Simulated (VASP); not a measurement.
# ZrS2 in VASP: notebook

Runs on ZrS2. Level: PBE+D3(BJ). Tasks: single point.

Program: VASP 6.6.1. These are calculated values, not measurements. Logs are shortened: lines on timing, memory, paths and dates and some standing lists are left out, and cuts for length are marked.

**1. The cell of the first run**

The cell holds a slab with vacuum, 3 atoms: a = 3.430 Å, b = 3.430 Å, c = 31.842 Å, α = 90.00°, β = 90.00°, γ = 120.00°.

**2. Single point, PBE+D3(BJ)**

File INCAR:

```
ALGO = Normal ; DIPOL = 0.5 0.5 0.500
EDIFF = 1E-6 ; ENCUT = 400
GGA = PE ; GGA_COMPAT = F
IDIPOL = 3 ; ISIF = 2
ISMEAR = 0 ; IVDW = 12
LASPH = T ; LCHARG = F
LDIPOL = T ; LREAL = F
LWAVE = F ; NBANDS = 19
NELM = 120 ; NELMDL = -8
PREC = Accurate ; SIGMA = 0.02
```

File KPOINTS:

```
k-points
0
Gamma
  9 9 1
```

File POSCAR:

```
ZrS2
1.0
    3.4300000000      0.0000000000      0.0000000000
   -1.7150000000      2.9704671350      0.0000000000
    0.0000000000      0.0000000000     31.8416303012
S Zr
2 1
Direct
    0.6666666667      0.3333333333      0.4565819970
    0.3333333333      0.6666666667      0.5434180030
    0.0000000000      0.0000000000      0.5000000000
```

Potentials or basis: VASP PAW PBE potentials, release 64 (S, Zr_sv).

Started as:

```bash
$ cat potpaw_PBE.64/S/POTCAR potpaw_PBE.64/Zr_sv/POTCAR > POTCAR
$ mpirun -np 1 vasp_std > vasp.out
```

OUTCAR:

```text
EDIFF = 1E-6
   ENCUT = 400
   GGA = PE
   ISIF = 2
   ISMEAR = 0
   IVDW = 12
   LASPH = T
   LREAL = F
   NELM = 120
   NELMDL = -8
   PREC = Accurate
 IVDW          = 12

 ion  position               nearest neighbor table
   1  0.667  0.333  0.457-   3 2.42   3 2.42   3 2.42
   2  0.333  0.667  0.543-   3 2.42   3 2.42   3 2.42
   3  0.000  0.000  0.500-   1 2.42   2 2.42   1 2.42   2 2.42   1 2.42   2 2.42

  LATTYP: Found a hexagonal cell.
 ALAT       =     3.4300000000
 C/A-ratio  =     9.2832741403

  Lattice vectors:

 A1 = (   3.4300000000,   0.0000000000,   0.0000000000)
 A2 = (  -1.7150000000,   2.9704671350,   0.0000000000)
 A3 = (   0.0000000000,   0.0000000000,  31.8416303012)

Analysis of symmetry for initial positions (statically):
=====================================================================
 Subroutine PRICEL returns:
 Original cell was already a primitive cell.

 Routine SETGRP: Setting up the symmetry group for a
 hexagonal supercell.

 Subroutine GETGRP returns: Found 12 space group operations
 (whereof 12 operations were pure point group operations)
 out of a pool of 24 trial point group operations.

The static configuration has the point symmetry D_3d.

Analysis of symmetry for dynamics (positions and initial velocities):
=====================================================================
 Subroutine PRICEL returns:
 Original cell was already a primitive cell.

 Routine SETGRP: Setting up the symmetry group for a
 hexagonal supercell.

 Subroutine GETGRP returns: Found 12 space group operations
 (whereof 12 operations were pure point group operations)
 out of a pool of 24 trial point group operations.

The dynamic configuration has the point symmetry D_3d.

 Subroutine INISYM returns: Found 12 space group operations
 (whereof 12 operations are pure point group operations),
 and found     1 'primitive' translations

----------------------------------------------------------------------------------------

                                     Primitive cell

  volume of cell :     324.4249

  direct lattice vectors                    reciprocal lattice vectors
     3.430000000  0.000000000  0.000000000     0.291545190  0.168323694  0.000000000
    -1.715000000  2.970467135  0.000000000     0.000000000  0.336647387  0.000000000
     0.000000000  0.000000000 31.841630301     0.000000000  0.000000000  0.031405427

  length of vectors
     3.430000000  3.430000000 31.841630301     0.336647387  0.336647387  0.031405427

  position of ions in fractional coordinates (direct lattice)
     0.666666667  0.333333333  0.456581997
     0.333333333  0.666666667  0.543418003
     0.000000000  0.000000000  0.500000000

  ion indices of the primitive-cell ions
   primitive index   ion index
                 1           1
                 2           2
                 3           3

----------------------------------------------------------------------------------------

 KPOINTS: k-points

Automatic generation of k-mesh.
 Grid dimensions read from file:
 generate k-points for:    9    9    1

 Generating k-lattice:

  Cartesian coordinates                     Fractional coordinates (reciprocal lattice)
     0.032393910  0.018702633  0.000000000     0.111111111  0.000000000  0.000000000
     0.000000000  0.037405265  0.000000000     0.000000000  0.111111111  0.000000000
     0.000000000  0.000000000  0.031405427     0.000000000  0.000000000  1.000000000

  Length of vectors
     0.037405265  0.037405265  0.031405427

  Shift w.r.t. Gamma in fractional coordinates (k-lattice)
     0.000000000  0.000000000  0.000000000

 Subroutine IBZKPT returns following result:
 ===========================================

 Found     12 irreducible k-points:

 Following reciprocal coordinates:
            Coordinates               Weight
  0.000000  0.000000  0.000000      1.000000
  0.111111 -0.000000  0.000000      6.000000
  0.222222  0.000000  0.000000      6.000000
  0.333333  0.000000  0.000000      6.000000
  0.444444  0.000000  0.000000      6.000000
  0.111111  0.111111  0.000000      6.000000
  0.222222  0.111111  0.000000     12.000000
  0.333333  0.111111  0.000000     12.000000
  0.444444  0.111111  0.000000      6.000000
  0.222222  0.222222  0.000000      6.000000
  0.333333  0.222222  0.000000     12.000000
  0.333333  0.333333  0.000000      2.000000
   k-points           NKPTS =     12   k-points in BZ     NKDIM =     12   number of bands    NBANDS=     19
   number of dos      NEDOS =    301   number of ions     NIONS =      3
   total plane-waves  NPLWV = 120960
   dimension x,y,z NGX =    24 NGY =   24 NGZ =  210
   dimension x,y,z NGXF=    48 NGYF=   48 NGZF=  420
   ions per type =               2   1
   NGX,Y,Z   is equivalent  to a cutoff of  11.63, 11.63, 10.96 a.u.
   NGXF,Y,Z  is equivalent  to a cutoff of  23.26, 23.26, 21.93 a.u.
 SYSTEM =  unknown system
   PREC   = accura    normal or accurate (medium, high low for compatibility)
   ISTART =      0    job   : 0-new  1-cont  2-samecut
   ICHARG =      2    charge: 1-file 2-atom 10-const
   ISPIN  =      1    spin polarized calculation?
   LNONCOLLINEAR =      F non collinear calculations
   LSORBIT =      F    spin-orbit coupling
   LASPH  =      T    aspherical Exc in radial PAW
   ENCUT  =  400.0 eV  29.40 Ry    5.42 a.u.   5.59  5.59 51.93*2*pi/ulx,y,z
   NELM   =    120;   NELMIN=  2; NELMDL= -8     # of ELM steps
   EDIFF  = 0.1E-05   stopping-criterion for ELM
   LREAL  =      F    real-space projection
   EDIFFG = 0.1E-04   stopping-criterion for IOM
   NSW    =      0    number of steps for IOM
   IBRION =     -1    ionic relax: 0-MD 1-quasi-New 2-CG
   NFREE  =      0    steps in history (QN), initial steepest desc. (CG)
   ISIF   =      2    stress and relaxation
   ISYM   =      2    0-nonsym 1-usesym 2-fastsym
   POTIM  = 0.5000    time-step for ionic-motion
   TEBEG  =    0.0;   TEEND  =   0.0 temperature during run
   PSTRESS=    0.0 pullay stress
   NELECT =      24.0000    total number of electrons
   NUPDOWN=      -1.0000    fix difference up-down
   EMIN   =  10.00;   EMAX   =-10.00  energy-range for DOS
   EFERMI =   0.00;   METHOD = LEGACY
   ISMEAR =     0;   SIGMA  =   0.02  broadening in eV -4-tet -1-fermi 0-gaus
   EFERMI_NEDOS =   21; number of points for ismear=-14 and -15
   IALGO  =     38    algorithm
   IMIX   =      4    mixing-type and parameters
     AMIX     =   0.40;   BMIX     =  1.00
     AMIX_MAG =   1.60;   BMIX_MAG =  1.00
  volume/ion in A,a.u.               =     108.14       729.78
  Fermi-wavevector in a.u.,A,eV,Ry     =   0.687238  1.298692  6.425979  0.472296
  Thomas-Fermi vector in A             =   1.767696
   LORBIT       =      0    0 simple, 1 ext, 2 COOP (PROOUT), +10 PAW based schemes
   GGA     = PE    functional components
   LHFCALC =     F    Hartree Fock is set to
   AEXX    =    0.0000 exact exchange contribution
   IVDW    =    12    specifies the selected vdW correction
   LEPSILON=     F    determine dielectric tensor
   LRPA    =     F    only Hartree local field effects (RPA)
 non-spin polarized calculation
 Gauss-broadening in eV      SIGMA  =   0.02
  energy-cutoff  :      400.00
  volume of cell :      324.42
 maximum number of plane-waves:      5949
 NGX is ok and might be reduce to    24

 dipolmoment           0.000000      0.000000      0.000000 electrons x Angstroem

 number of electron      24.0000004 magnetization

 dipolmoment           0.000000      0.000000     -0.000000 electrons x Angstroem

 Free energy of the ion-electron system (eV)
  ---------------------------------------------------
  ext. energy  EPLUGINS =         0.00000000
  ---------------------------------------------------
  free energy    TOTEN  =       -20.58759651 eV

  energy without entropy =      -20.58759651  energy(sigma->0) =      -20.58759651

 E-fermi :  -3.5339     XC(G=0):  -2.1831

 val. band max:       -3.7647294280   @ k =   0.0000   0.0000   0.0000
 cond. band min:      -2.8926034343   @ k =   0.4444   0.0000   0.0000
 fundamental gap:      0.8721259937
 Fermi energy:        -3.5338631737

 k-point     1 :       0.0000    0.0000    0.0000
  band No.  band energies     occupation
      1     -52.1273      2.00000
      2     -30.4113      2.00000
      3     -30.0848      2.00000
      4     -30.0848      2.00000
      5     -17.0949      2.00000
      6     -15.4709      2.00000
[... 11 lines left out ...]
     18       2.2029      0.00000
     19       2.2325      0.00000

 k-point     2 :       0.1111   -0.0000    0.0000
  band No.  band energies     occupation
      1     -52.1212      2.00000
      2     -30.3947      2.00000
      3     -30.1567      2.00000
      4     -30.0994      2.00000
      5     -16.9103      2.00000
      6     -15.5149      2.00000
[... 11 lines left out ...]
     18       2.0832      0.00000
     19       2.0893      0.00000

 k-point     3 :       0.2222    0.0000    0.0000
  band No.  band energies     occupation
      1     -52.1060      2.00000
      2     -30.3576      2.00000
      3     -30.3284      2.00000
      4     -30.1360      2.00000
      5     -16.4414      2.00000
      6     -15.6089      2.00000
[... 11 lines left out ...]
     18       2.6664      0.00000
     19       2.8242      0.00000

 k-point     4 :       0.3333    0.0000    0.0000
  band No.  band energies     occupation
      1     -52.0885      2.00000
      2     -30.5288      2.00000
      3     -30.3014      2.00000
      4     -30.1772      2.00000
      5     -16.0683      2.00000
      6     -15.4980      2.00000
[... 143 lines left out ...]
     18       3.9978      0.00000
     19       4.3290      0.00000

 k-point    11 :       0.3333    0.2222    0.0000
  band No.  band energies     occupation
      1     -52.0721      2.00000
      2     -30.5747      2.00000
      3     -30.3540      2.00000
      4     -30.2559      2.00000
      5     -15.7363      2.00000
      6     -15.3227      2.00000
[... 11 lines left out ...]
     18       4.3611      0.00000
     19       4.9775      0.00000

 k-point    12 :       0.3333    0.3333    0.0000
  band No.  band energies     occupation
      1     -52.0690      2.00000
      2     -30.4852      2.00000
      3     -30.4852      2.00000
      4     -30.2483      2.00000
      5     -15.4847      2.00000
      6     -15.4847      2.00000
[... 11 lines left out ...]
     18       5.2171      0.00000
     19       5.3400      0.00000

------------------------ aborting loop because EDIFF is reached ----------------------------------------

 vacuum level on the upper side and lower side of the slab       (xc-potential included)        -0.007        -0.007

 Edisp (eV)   -0.85430

 E8    (eV) :    -0.3878

  FORCE on cell =-STRESS in cart. coord.  units (eV):
  Direction    XX          YY          ZZ          XY          YZ          ZX
  --------------------------------------------------------------------------------------
  -------------------------------------------------------------------------------------
  Total       9.10338     9.10338     7.24288    -0.00000     0.00000    -0.00000
  in kB      44.95721    44.95721    35.76910    -0.00000     0.00000    -0.00000
  external pressure =       41.89 kB  Pullay stress =        0.00 kB

 VOLUME and BASIS-vectors are now :
 -----------------------------------------------------------------------------
  energy-cutoff  :      400.00
  volume of cell :      324.42
      direct lattice vectors                 reciprocal lattice vectors
     3.430000000  0.000000000  0.000000000     0.291545190  0.168323694  0.000000000
    -1.715000000  2.970467135  0.000000000     0.000000000  0.336647387  0.000000000
     0.000000000  0.000000000 31.841630301     0.000000000  0.000000000  0.031405427

 POSITION                                       TOTAL-FORCE (eV/Angst)
 -----------------------------------------------------------------------------------
      1.71500      0.99016     14.53832        -0.000000      0.000000     -2.639987
     -0.00000      1.98031     17.30332        -0.000000     -0.000000      2.639987
      0.00000      0.00000     15.92082         0.000000      0.000000      0.000000
 -----------------------------------------------------------------------------------
    total drift:                               -0.000000     -0.000000     -0.000000

  FREE ENERGIE OF THE ION-ELECTRON SYSTEM (eV)
  ---------------------------------------------------
  free  energy   TOTEN  =       -21.4418937513 eV

  energy  without entropy=      -21.4418937513  energy(sigma->0) =      -21.44189375

 vacuum level on the upper side and lower side of the slab         2.196         2.196
```

It used 100 s of CPU time on 1 thread of Intel Xeon 8481C, with other jobs on the host.

What came out:

```
Free energy                : -21.4419 eV
Largest force              : 2.640 eV/Å
Band gap on the k mesh     : 0.87 eV (least direct gap 1.59 eV)
Dispersion energy per atom : -0.285 eV
```

Forces on the atoms (eV/Å):
```
S    0.000  0.000 -2.640
S    0.000  0.000  2.640
Zr   0.000  0.000  0.000
```

**3. Single point, PBE+D3(BJ)**

File INCAR:

```
SYSTEM = ZrS2
ALGO = Normal
DIPOL = 0.5 0.5 0.500
EDIFF = 1E-6
ENCUT = 400
GGA = PE
GGA_COMPAT = .FALSE.
IDIPOL = 3
ISIF = 2
ISMEAR = 0
IVDW = 12
LASPH = .TRUE.
LCHARG = .FALSE.
LDIPOL = .TRUE.
LREAL = .FALSE.
LWAVE = .FALSE.
NBANDS = 19
NELM = 120
NELMDL = -8
PREC = Accurate
SIGMA = 0.02
```

File KPOINTS:

```
k-points
0
G
  9 9 1
  0 0 0
```

File POSCAR:

```
ZrS2
1.0
    3.4300000000      0.0000000000      0.0000000000
   -1.7150000000      2.9704671350      0.0000000000
    0.0000000000      0.0000000000     31.8416303012
S Zr
2 1
Direct
    0.6666666667      0.3333333333      0.4577597005
    0.3333333333      0.6666666667      0.5422402995
    0.0000000000      0.0000000000      0.5000000000
```

Potentials or basis: VASP PAW PBE potentials, release 64 (S, Zr_sv).

Started as:

```bash
$ cat potpaw_PBE.64/S/POTCAR potpaw_PBE.64/Zr_sv/POTCAR > POTCAR
$ mpirun -np 1 vasp_std > vasp.out
```

It used 89 s of CPU time on 1 thread of Intel Xeon 8481C, on a shared host.

The run converged. Its results:

| Item | Value |
| --- | --- |
| Free energy | -21.2206 eV |
| Largest force | 3.265 eV/Å |
| Band gap on the k mesh | 1.00 eV (least direct gap 1.58 eV) |
| Dispersion energy per atom | -0.287 eV |

Forces on the atoms (eV/Å):
```
S    0.000  0.000 -3.265
S    0.000  0.000  3.265
Zr   0.000  0.000  0.000
```

Levels at points of the mesh, in eV from the valence-band top:
```tsv
k point	band 10	band 11	band 12	band 13	band 14	band 15
(0.00, 0.00, 0.00)	-1.30	0.00	0.00	1.58	1.58	2.86
```

[end of part 1 of 2]
